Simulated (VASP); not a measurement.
Here is a VASP 6.6.1 calculation.

The input INCAR:

```
SYSTEM = Al3Si
  PREC = Accurate
  ENCUT = 400
  EDIFF = 1E-6
  ISMEAR = 0
  SIGMA = 0.1
  LREAL = .False.
  LASPH = .True.
  NELM = 120
  ALGO = Normal
  ISIF = 2
  LWAVE = .False.
  LCHARG = .False.
  LDIPOL = .True.
  IDIPOL = 3
  DIPOL = 0.5 0.5 0.370
  GGA = PE
  NBANDS = 14
  GGA_COMPAT = .False.
  NELMDL = -8
```

KPOINTS

```
Automatic mesh
0
Gamma
  9 9 1
  0 0 0
```

POSCAR

```
Al3Si
1.0
    2.8567582918      0.0000000000      0.0000000000
   -1.4283791459      2.4740252532      0.0000000000
    0.0000000000      0.0000000000     20.1013782055
Al Si
3 1
Direct
    0.6666666667      0.3333333334      0.1989913308
    0.3333333333      0.6666666666      0.3134471548
    0.0000000000      0.0000000000      0.4278999240
    0.0000000000      0.5000000000      0.5384292749
```

Potentials or basis: VASP PAW PBE potentials, release 64 (Al, Si).

Launch:

```console
$ cat potpaw_PBE.64/Al/POTCAR potpaw_PBE.64/Si/POTCAR > POTCAR
$ mpirun -np 1 vasp_std > vasp.out
```

Predict the largest force.

0.230 eV/Å.

What does it give for the band gap on the k mesh?

Zero (an odd number of electrons rules out a gap without spin polarisation).

Forces in eV/Å, atoms in the order of the input:
```
Al  -0.031 -0.018 -0.227
Al   0.108  0.062  0.163
Al  -0.010 -0.006  0.067
Si  -0.067 -0.039 -0.002
```

Cost: the PBE single point behind this (4 atoms in its input) took 57 s (wall time) on one MPI rank of Intel Xeon (Emerald Rapids). The host was shared with other jobs, which can slow a run.
